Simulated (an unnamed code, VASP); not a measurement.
**Te2Mo in VASP and in the unnamed code**

```
CELL_PARAMETERS angstrom
3.51820 0.00000 0.00000
-1.75910 3.04685 0.00000
0.00000 0.00000 13.97360
ATOMIC_POSITIONS crystal
Te 0.33607 0.66523 0.62004
Te 0.67188 0.33684 0.12416
Te 0.33762 0.69214 0.88471
Te 0.67380 0.32702 0.37657
Mo 0.32539 0.66848 0.24923
Mo 0.65523 0.31029 0.74529
```

Change from the starting cell: all atoms moved at random (sigma 0.06 Å a component).

Alike in both runs: task single point; functional PBE; k mesh 12 × 12 × 2; occupations gaussian, width 0.05 eV; no spin polarisation.

|  | VASP | unnamed code |
| --- | --- | --- |
| version | VASP 6.6.1 | unnamed code |
| potentials or method | VASP PAW PBE potentials, release 64 (Te, Mo_sv) | scalar-relativistic, plane waves, PAW |
| plane-wave cutoff (eV) | 520 | 420 |
| valence electrons in the cell | 52 | 92 |

```csv
,VASP,unnamed code,unnamed code less VASP
gap on the k mesh at the Fermi level (eV),0.65,0.66,+0.007
least direct gap on the mesh (eV),0.91,0.91,+0.004
pressure (GPa),3.4,3.3,-0.01
"traceless stress, the component that is largest in VASP (GPa)",-0.99,-0.96,+0.027
rms of the force components (eV/Å),0.742,0.740,-0.0019
```

Atom by atom the forces differ by 0.007 eV/Å (rms over components). The functional is the same, so the differences come from potentials, cutoffs and numerics. VASP's potentials hold 52 valence electrons a cell and the unnamed code's 92, so a difference there can come from the potentials and not from the codes.

Neither program's run includes spin-orbit coupling.

Cost of the runs:

|  | VASP | unnamed code |
| --- | --- | --- |
| wall time | not given | 103 s |
| run on | 1 core | 2 threads |
| processor | Intel Xeon 6975P-C (Granite Rapids) | Arm Neoverse N1 |
| launch command | `mpirun -np 1 vasp_std > vasp.out` | `dft run input.yaml --threads 2 --pin off --max-ram 5120MiB --backend cpu --events-out ev --progress --plain --runs-dir out` |

Each run was timed once on a host shared with other jobs, which can slow it. A run may also have computed things that aren't shown. The unnamed code was a development build. These times show the scale of the cost.
